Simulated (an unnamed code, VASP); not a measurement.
**AlAs, level by level in two programs**

```xyz
2
Lattice="0.0000 2.7921 2.7921 2.7921 0.0000 2.7921 2.7921 2.7921 0.0000" Properties=species:S:1:pos:R:3 pbc="T T T"
As    4.1882    4.1882    4.1882
Al    0.0000    0.0000    0.0000
```

Single points on this cell with VASP 6.6.1 and the unnamed code. Each row is one pair of runs. Alike in all rows: spin: off; k mesh: 8 × 8 × 8; smearing: fermi-dirac, width 0.05 eV.

```tsv
level	VASP's potentials, cutoff	unnamed code's potentials, cutoff	gap on the k mesh at the Fermi level (eV), VASP	gap on the k mesh at the Fermi level (eV), the unnamed code	least direct gap on the mesh (eV), VASP	least direct gap on the mesh (eV), the unnamed code	pressure (GPa), VASP	pressure (GPa), the unnamed code
PBE+D3(BJ)	VASP PAW PBE potentials, release 64 (As, Al), 500 eV	unnamed-code PAW, 420 eV	1.36	1.37	2.39	2.38	3.7	3.4
BLYP	VASP PAW PBE potentials, release 64 (As, Al), 500 eV	unnamed-code PAW, 420 eV	1.62	1.64	2.46	2.42	9.0	8.5
r2SCAN	VASP PAW PBE potentials, release 64 (As, Al), 550 eV	unnamed-code PAW, 500 eV	1.73	?	3.07	?	4.2	?
PBEsol	VASP PAW PBE potentials, release 64 (As, Al), 500 eV	unnamed-code PAW, 420 eV	1.25	1.26	2.30	2.28	4.2	3.9
```

Task: Fill in what the unnamed code gave in row 3.

Result: gap on the k mesh at the Fermi level (eV): 1.74; least direct gap on the mesh (eV): 3.06; pressure (GPa): 4.2.

VASP's potentials hold 8 valence electrons a cell and the unnamed code's 18, so a difference there can come from the potentials and not from the codes.

Wall times: PBE+D3(BJ) single point in the unnamed code, 0.83 s on 2 threads. Between them, the runs used 1 to 2 threads of various AMD EPYC, Arm Neoverse and Intel Xeon processors. The hosts were shared, so the times are rough. The unnamed code was a development build.
